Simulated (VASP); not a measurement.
# GaP (P1) in VASP: single point with PBE

Aim: the single point of GaP with PBE.

All numbers are computed with VASP 6.6.1; they aren't measurements. Logs are shortened: lines on timing, memory, paths and dates and some standing lists are left out, and cuts for length are marked.

### 1 The cell of the first run

The typed cell holds 16 atoms: a = 7.193 Å, b = 7.193 Å, c = 6.031 Å, α = 90.00°, β = 90.00°, γ = 120.00°.

### 2 Single point, PBE

INCAR

```
SYSTEM = GaP
ALGO = Normal ; EDIFF = 1E-6
ENCUT = 520 ; GGA = PE
ISIF = 2 ; ISMEAR = -1
LASPH = .TRUE. ; LCHARG = .FALSE.
LREAL = Auto ; LWAVE = .FALSE.
NBANDS = 86 ; NELM = 80
PREC = Accurate ; SIGMA = 0.19
```

KPOINTS

```
k-points
0
G
  3 3 3
  0 0 0
```

POSCAR

```
GaP
1.0
    7.1930009165      0.0000000001      0.0000000000
   -3.5965004583      6.2293215231      0.0000000000
    0.0000000000      0.0000000000      6.0305309376
Ga P
8 8
Direct
    0.0059606953      0.0044149270      0.0151374731
    0.0037554177      0.0017313282      0.4988106406
    0.0068426454      0.5044440214     -0.0043472126
   -0.0033490015      0.5018040871      0.5073035910
    0.4976122304      0.0016327621      0.0066655823
    0.4965069379     -0.0015993716      0.4968642116
    0.5005443622      0.5009094471     -0.0061249997
    0.4965563671      0.4990599680      0.4961332644
    0.1636691599      0.3311628710      0.2412371340
    0.3398817387      0.1636979238      0.7371297894
    0.1586455058      0.8281940466      0.2397951383
    0.3342490596      0.6773119648      0.7643391681
    0.6655818560      0.3293209369      0.2369579088
    0.8322799827      0.1641825673      0.7515449381
    0.6688328890      0.8312465460      0.2351330280
    0.8268885671      0.6469770400      0.7703560512
```

Potentials or basis: VASP PAW PBE potentials, release 64 (Ga_d, P).

On the command line:

```sh
cat potpaw_PBE.64/Ga_d/POTCAR potpaw_PBE.64/P/POTCAR > POTCAR
mpirun -np 1 vasp_std > vasp.out
```

OUTCAR:

```text
SYSTEM = GaP
   EDIFF = 1E-6
   ENCUT = 520
   GGA = PE
   ISIF = 2
   ISMEAR = -1
   LASPH = .TRUE.
   LREAL = Auto
   NELM = 80
   PREC = Accurate

 ion  position               nearest neighbor table
   1  0.006  0.004  0.015-   9 2.45  11 2.46  15 2.48  14 2.62  16 2.67  10 2.67   2 2.92
   2  0.004  0.002  0.499-  10 2.54   9 2.57  11 2.57  14 2.58  15 2.62  16 2.75   1 2.92
   3  0.007  0.504  0.996-  16 2.43  12 2.47  11 2.50   9 2.53  13 2.58  14 2.58
   4  0.997  0.502  0.507-  16 2.52  14 2.57  11 2.60  12 2.61  13 2.63   9 2.65
   5  0.498  0.002  0.007-  13 2.47  12 2.49  15 2.54  11 2.54  10 2.57  14 2.59
   6  0.497  0.998  0.497-  10 2.47  12 2.57  13 2.59  14 2.60  11 2.61  15 2.64
   7  0.501  0.501  0.994-  16 2.44  15 2.52  12 2.54  13 2.56   9 2.57  10 2.61
   8  0.497  0.499  0.496-  10 2.55   9 2.58  15 2.60  13 2.63  16 2.64  12 2.67
   9  0.164  0.331  0.241-   1 2.45   3 2.53   2 2.57   7 2.57   8 2.58   4 2.65
  10  0.340  0.164  0.737-   6 2.47   2 2.54   8 2.55   5 2.57   7 2.61   1 2.67
  11  0.159  0.828  0.240-   1 2.46   3 2.50   5 2.54   2 2.57   4 2.60   6 2.61
  12  0.334  0.677  0.764-   3 2.47   5 2.49   7 2.54   6 2.57   4 2.61   8 2.67
  13  0.666  0.329  0.237-   5 2.47   7 2.56   3 2.58   6 2.59   8 2.63   4 2.63
  14  0.832  0.164  0.752-   4 2.57   2 2.58   3 2.58   5 2.59   6 2.60   1 2.62
  15  0.669  0.831  0.235-   1 2.48   7 2.52   5 2.54   8 2.60   2 2.62   6 2.64
  16  0.827  0.647  0.770-   3 2.43   7 2.44   4 2.52   8 2.64   1 2.67   2 2.75

  LATTYP: Found a hexagonal cell.
 ALAT       =     7.1930009165
 C/A-ratio  =     0.8383887348

  Lattice vectors:

 A1 = (   7.1930009165,   0.0000000001,   0.0000000000)
 A2 = (  -3.5965004583,   6.2293215231,   0.0000000000)
 A3 = (   0.0000000000,   0.0000000000,   6.0305309376)

Analysis of symmetry for initial positions (statically):
=====================================================================
 Subroutine PRICEL returns:
 Original cell was already a primitive cell.

 Routine SETGRP: Setting up the symmetry group for a
 hexagonal supercell.

 Subroutine GETGRP returns: Found  1 space group operations
 (whereof  1 operations were pure point group operations)
 out of a pool of 24 trial point group operations.

The static configuration has the point symmetry C_1 .

Analysis of symmetry for dynamics (positions and initial velocities):
=====================================================================
 Subroutine PRICEL returns:
 Original cell was already a primitive cell.

 Routine SETGRP: Setting up the symmetry group for a
 hexagonal supercell.

 Subroutine GETGRP returns: Found  1 space group operations
 (whereof  1 operations were pure point group operations)
[... 128 lines left out ...]
   TEBEG  =    0.0;   TEEND  =   0.0 temperature during run
   PSTRESS=    0.0 pullay stress
   NELECT =     144.0000    total number of electrons
   NUPDOWN=      -1.0000    fix difference up-down
   EMIN   =  10.00;   EMAX   =-10.00  energy-range for DOS
   EFERMI =   0.00;   METHOD = LEGACY
   ISMEAR =    -1;   SIGMA  =   0.19  broadening in eV -4-tet -1-fermi 0-gaus
   EFERMI_NEDOS =   21; number of points for ismear=-14 and -15
   IALGO  =     38    algorithm
   IMIX   =      4    mixing-type and parameters
     AMIX     =   0.40;   BMIX     =  1.00
     AMIX_MAG =   1.60;   BMIX_MAG =  1.00
  volume/ion in A,a.u.               =      16.89       113.97
  Fermi-wavevector in a.u.,A,eV,Ry     =   1.327273  2.508182 23.968745  1.761653
  Thomas-Fermi vector in A             =   2.456597
   LORBIT       =      0    0 simple, 1 ext, 2 COOP (PROOUT), +10 PAW based schemes
   GGA     = PE    functional components
   LHFCALC =     F    Hartree Fock is set to
   AEXX    =    0.0000 exact exchange contribution
   IVDW    =     0    specifies the selected vdW correction
   LEPSILON=     F    determine dielectric tensor
   LRPA    =     F    only Hartree local field effects (RPA)
 non-spin polarized calculation
  energy-cutoff  :      520.00
  volume of cell :      270.21
 maximum number of plane-waves:      7313
 NGX is ok and might be reduce to    54
   NGX = 27   NGY = 27   NGZ = 23

 number of electron     143.9999997 magnetization

 Free energy of the ion-electron system (eV)
  ---------------------------------------------------
  ext. energy  EPLUGINS =         0.00000000
  ---------------------------------------------------
  free energy    TOTEN  =       -65.88640426 eV

  energy without entropy =      -65.16142127  energy(sigma->0) =      -65.52391276

 E-fermi :   6.6463     XC(G=0): -11.0156

 val. band max:        6.6139862918   @ k =   0.3333  -0.3333   0.3333
 cond. band min:       6.6658784095   @ k =   0.0000   0.3333   0.3333
 fundamental gap:      0.0518921177
 Fermi energy:         6.6462774471

 k-point     1 :       0.0000    0.0000    0.0000
  band No.  band energies     occupation
      1      -8.3256      2.00000
      2      -8.3211      2.00000
      3      -8.3150      2.00000
      4      -8.1806      2.00000
      5      -8.1604      2.00000
      6      -8.1596      2.00000
[... 1207 lines left out ...]
     83      11.0048      0.00000
     84      11.1295      0.00000
 [bands above 84 left out]

------------------------ aborting loop because EDIFF is reached ----------------------------------------

  FORCE on cell =-STRESS in cart. coord.  units (eV):
  Direction    XX          YY          ZZ          XY          YZ          ZX
  --------------------------------------------------------------------------------------
  -------------------------------------------------------------------------------------
  Total        4.5149973      4.3753911      9.3651994     -0.1244448      0.1230101     -0.1115204
  in kB       26.7708194     25.9430508     55.5291719     -0.7378718      0.7293652     -0.6612391
  external PRESSURE =      36.0810140 kB  Pullay stress =       0.0000000 kB

 VOLUME and BASIS-vectors are now :
 -----------------------------------------------------------------------------
  energy-cutoff  :      520.00
  volume of cell :      270.21
      direct lattice vectors                 reciprocal lattice vectors
     7.193000916  0.000000000  0.000000000     0.139024033  0.080265563  0.000000000
    -3.596500458  6.229321523  0.000000000    -0.000000000  0.160531126  0.000000000
     0.000000000  0.000000000  6.030530938     0.000000000  0.000000000  0.165822879

 POSITION                                       TOTAL-FORCE (eV/Angst)
 -----------------------------------------------------------------------------------
      0.02700      0.02750      0.09129        -0.065512     -0.096199     -0.758111
      0.02079      0.01079      3.00809        -0.158267     -0.142021      0.403696
     -1.76501      3.14234      6.00431         0.019153     -0.388460      0.408390
      5.36417      3.12590      3.05931         0.030277     -0.144316     -0.208373
      3.57345      0.01017      0.04020         0.091434      0.105456     -0.143659
     -0.01937      6.21936      2.99635         0.238263      0.001368     -0.104975
[... 8 lines left out ...]
      1.82134      5.17810      1.41798        -0.160815     -0.085032      0.652639
      3.62096      4.03023      4.64566        -0.250999      0.762369     -0.808711
 -----------------------------------------------------------------------------------
    total drift:                               -0.005158     -0.005981      0.000658

  FREE ENERGIE OF THE ION-ELECTRON SYSTEM (eV)
  ---------------------------------------------------
  free  energy   TOTEN  =       -65.8864042555 eV

  energy  without entropy=      -65.1614212657  energy(sigma->0) =      -65.52391276
```

Wall time 5.5 min (1 thread of Intel Xeon 6975P-C (Granite Rapids), shared host); peak memory 0.46 GiB.

What came out:

* Free energy: -65.8864 eV
* Pressure: 3.6 GPa
* Largest force: 1.139 eV/Å
* Band gap on the k mesh: zero (bands 72 and 73 overlap by 0.80 eV)

Forces in eV/Å, atoms in the order of the input:
```
Ga  -0.066 -0.096 -0.758
Ga  -0.158 -0.142  0.404
Ga   0.019 -0.388  0.408
Ga   0.030 -0.144 -0.208
Ga   0.091  0.105 -0.144
Ga   0.238  0.001 -0.105
Ga  -0.174 -0.219  0.169
Ga   0.074  0.076 -0.053
P    0.088  0.369  0.226
P   -0.472  0.055  0.183
P    0.226  0.022  0.543
P    0.295 -0.259 -0.663
P   -0.013  0.105  0.360
P    0.232 -0.163 -0.206
P   -0.161 -0.085  0.653
P   -0.251  0.762 -0.809
```

Levels at points of the mesh, in eV from the Fermi level:
```csv
k point,band 68,band 69,band 70,band 71,band 72,band 73,band 74,band 75,band 76,band 77
"(0.00, 0.00, 0.00)",0.11,0.14,0.16,0.22,0.26,1.07,1.31,1.36,1.44,1.60
```

Caveat: the cell stands under pressure; the atoms stand as in a frame of molecular dynamics; forces of over 1 eV/Å act on the atoms, so gaps and moduli don't describe the material at rest.
